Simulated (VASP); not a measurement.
Wanted: the native input for a VASP 6.6.1 run.

| Property | Result |
| --- | --- |
| Task | single point |
| Functional | r2SCAN |
| Potentials or basis | VASP PAW PBE potentials, release 64 (Pd) |
| Cutoff | 550 eV |
| k mesh | 18 × 18 × 18 |
| Occupations | gaussian, width 0.05 eV |
| Spin | no spin polarisation |
| Dipole correction | no |
| Further INCAR settings | ALGO = Normal; EDIFF = 1e-06; NBANDS = 11 |

Pd:

```
Pd
1.0
     0.00000    1.95351    1.95351
     1.95351    0.00000    1.95351
     1.95351    1.95351    0.00000
Pd
1
Direct
  0.00000 0.00000 0.00000
```

These files were run (other wordings do the same):

POSCAR

```
Pd
1.0
    0.0000000000      1.9535110039      1.9535110039
    1.9535110039      0.0000000000      1.9535110039
    1.9535110039      1.9535110039      0.0000000000
Pd
1
Direct
    0.0000000000      0.0000000000      0.0000000000
```

INCAR.step1

```
SYSTEM = Pd
ALGO = Normal
EDIFF = 1E-5
ENCUT = 550
GGA = PE
GGA_COMPAT = .False.
ISMEAR = 0
LASPH = .True.
LCHARG = .False.
LREAL = .False.
LWAVE = .True.
NBANDS = 11
NELM = 120
PREC = Accurate
SIGMA = 0.05
```

INCAR.step2

```
SYSTEM = Pd
ALGO = Normal
EDIFF = 1E-6
ENCUT = 550
GGA_COMPAT = .False.
ISIF = 2
ISMEAR = 0
ISTART = 1
LASPH = .True.
LCHARG = .False.
LMIXTAU = .True.
LREAL = .False.
LWAVE = .False.
METAGGA = R2SCAN
NBANDS = 11
NELM = 120
PREC = Accurate
SIGMA = 0.05
```

KPOINTS

```
k-points
0
Gamma
  18 18 18
  0 0 0
```

Potentials or basis: VASP PAW PBE potentials, release 64 (Pd).

The run is started by

```console
$ cat potpaw_PBE.64/Pd/POTCAR > POTCAR
$ cp INCAR.step1 INCAR
$ mpirun -np 1 vasp_std > vasp.out
$ cp INCAR.step2 INCAR
$ mpirun -np 1 vasp_std > vasp.out
```

Results of the run:

```yaml
Pressure: 0.6 GPa
Band_gap_on_the_k_mesh: zero (bands 5 and 6 overlap by 1.65 eV)
```

Caveat: the PAW data sets were made with another functional, which shifts forces and pressure a little.

Run time: 100 s on 1 thread of Intel Xeon 8481C (shared host), peak memory 0.17 GiB.
